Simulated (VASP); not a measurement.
# O (Fm-3m) in VASP: a series of runs, part 2 of 2

VASP 6.6.1.

### Step 4. Electric field gradients, PBE (volume scaled by 0.96)

File INCAR:

```
SYSTEM = O
PREC     = Accurate       ! precision mode
ENCUT    = 520            ! plane-wave cutoff, eV
EDIFF    = 1E-8           ! SCF threshold, eV
ISMEAR   = -1             ! smearing method
SIGMA    = 0.03           ! smearing width, eV
LREAL    = .FALSE.        ! projectors in reciprocal space
LASPH    = .TRUE.         ! aspherical terms in the spheres
NELM     = 120            ! most SCF steps
ALGO     = Normal         ! electronic algorithm
ISIF     = 2              ! what is computed and relaxed
LWAVE    = .FALSE.        ! write WAVECAR
LCHARG   = .FALSE.        ! write CHGCAR
GGA      = PE             ! functional
LEFG     = .TRUE.       
NBANDS   = 9              ! bands
GGA_COMPAT= .FALSE.
```

File KPOINTS:

```
regular mesh
0
G
  16 16 16
  0 0 0
```

File POSCAR:

```
O
1.0
    0.0000000000      1.5648114445      1.5648114445
    1.5648114445      0.0000000000      1.5648114445
    1.5648114445      1.5648114445      0.0000000000
O
1
Direct
    0.0000000000      0.0000000000      0.0000000000
```

Potentials or basis: VASP PAW PBE potentials, release 64 (O).

Launch:

```bash
$ cat potpaw_PBE.64/O/POTCAR > POTCAR
$ mpirun -np 1 vasp_std > vasp.out
```

OUTCAR:

```text
SYSTEM = O
   PREC = Accurate
   ENCUT = 520
   EDIFF = 1E-8
   ISMEAR = -1
   LREAL = .FALSE.
   LASPH = .TRUE.
   NELM = 120
   ISIF = 2
   GGA = PE

 ion  position               nearest neighbor table
   1  0.000  0.000  0.000-

  LATTYP: Found a face centered cubic cell.
 ALAT       =     3.1296228890

  Lattice vectors:

 A1 = (   0.0000000000,   1.5648114445,   1.5648114445)
 A2 = (   1.5648114445,   0.0000000000,   1.5648114445)
 A3 = (   1.5648114445,   1.5648114445,   0.0000000000)

Analysis of symmetry for initial positions (statically):
=====================================================================
 Subroutine PRICEL returns:
 Original cell was already a primitive cell.

 Routine SETGRP: Setting up the symmetry group for a
 face centered cubic supercell.
[... 468 lines left out ...]
  in kB       58.0949140     58.0949140     58.0949140     -0.0000000      0.0000000      0.0000000
  external PRESSURE =      58.0949140 kB  Pullay stress =       0.0000000 kB

 VOLUME and BASIS-vectors are now :
 -----------------------------------------------------------------------------
  energy-cutoff  :      520.00
  volume of cell :        7.66
      direct lattice vectors                 reciprocal lattice vectors
     0.000000000  1.564811445  1.564811445    -0.319527315  0.319527315  0.319527315
     1.564811445  0.000000000  1.564811445     0.319527315 -0.319527315  0.319527315
     1.564811445  1.564811445  0.000000000     0.319527315  0.319527315 -0.319527315

 POSITION                                       TOTAL-FORCE (eV/Angst)
 -----------------------------------------------------------------------------------
      0.00000      0.00000      0.00000         0.000000      0.000000      0.000000
 -----------------------------------------------------------------------------------
    total drift:                                0.000000      0.000000     -0.000000

  FREE ENERGIE OF THE ION-ELECTRON SYSTEM (eV)
  ---------------------------------------------------
  free  energy   TOTEN  =        -2.2837165353 eV

  energy  without entropy=       -2.2808156686  energy(sigma->0) =       -2.28226610

 Electric field gradients (V/A^2)
---------------------------------------------------------------------
 ion       V_xx      V_yy      V_zz      V_xy      V_xz      V_yz
---------------------------------------------------------------------
   1      -0.000    -0.000     0.000     0.002     0.002     0.002
---------------------------------------------------------------------

 Electric field gradients after diagonalization (V/A^2)
 (convention: |V_zz| > |V_xx| > |V_yy|)
----------------------------------------------------------------------
 ion       V_xx      V_yy      V_zz     asymmetry (V_yy - V_xx)/ V_zz
----------------------------------------------------------------------
   1      -0.002    -0.002     0.005       0.000
----------------------------------------------------------------------

           NMR quadrupolar parameters

 Cq : quadrupolar parameter    Cq=e*Q*V_zz/h
 eta: asymmetry parameters     (V_yy - V_xx)/ V_zz
 Q  : nuclear electric quadrupole moment in mb (millibarn)
----------------------------------------------------------------------
 ion       Cq(MHz)       eta       Q (mb)
----------------------------------------------------------------------
   1       0.000       0.000       1.000
----------------------------------------------------------------------
```

stdout:

```text
POSCAR found type information on POSCAR O
 POSCAR found :  1 types and       1 ions
 scaLAPACK will be used
 LDA part: xc-table for (Slater+PW92), standard interpolation
 POSCAR, INCAR and KPOINTS ok, starting setup
 FFT: planning ... GRIDC
 FFT: planning ... GRID_SOFT
 FFT: planning ... GRID
 WAVECAR not read
 entering main loop
ion   1
```

Wall time 4.6 s (1 thread of Intel Xeon 8259CL, shared host); peak memory 0.11 GiB.

What came out:

* Free energy: -2.2837 eV
* Pressure: 5.8 GPa
* Band gap on the k mesh: zero (band 3 reaches 4.39 eV, above the bottom of band 4 at 0.82 eV)

Levels at points of the mesh, in eV from the Fermi level:
```tsv
k point	band 1	band 2	band 3	band 4	band 5	band 6	band 7	band 8
(0.00, 0.00, 0.00)	-21.53	1.96	1.96	1.96	18.97	35.08	35.08	35.08
(0.50, 0.00, 0.00)	-16.99	-7.04	1.12	1.12	22.07	25.55	32.63	32.63
(0.50, 0.50, 0.00)	-15.47	-5.93	-0.78	-0.78	17.23	22.05	30.24	40.73
```

Caveat: without QUAD_EFG the Cq values of the log hold for a quadrupole moment of 1 mb, not for the nuclei.

### Step 5. Overview

| cell | gap on the mesh (eV) | pressure (GPa) |
| --- | --- | --- |
| a = 2.258 Å, angles 60.0°, 1 atom | none | -3.1 |
| a = 2.273 Å, angles 60.0°, 1 atom | none | -5.5 |
| a = 2.213 Å, angles 60.0°, 1 atom | none | 5.8 |

Alike in all rows: task electric field gradients; level PBE; potentials or basis VASP PAW PBE potentials, release 64 (O); no spin polarisation; k mesh 16 × 16 × 16; cutoff (eV) 520; smearing fermi-dirac 0.03 eV.

Absolute energies hang on the potentials; compare differences alone.
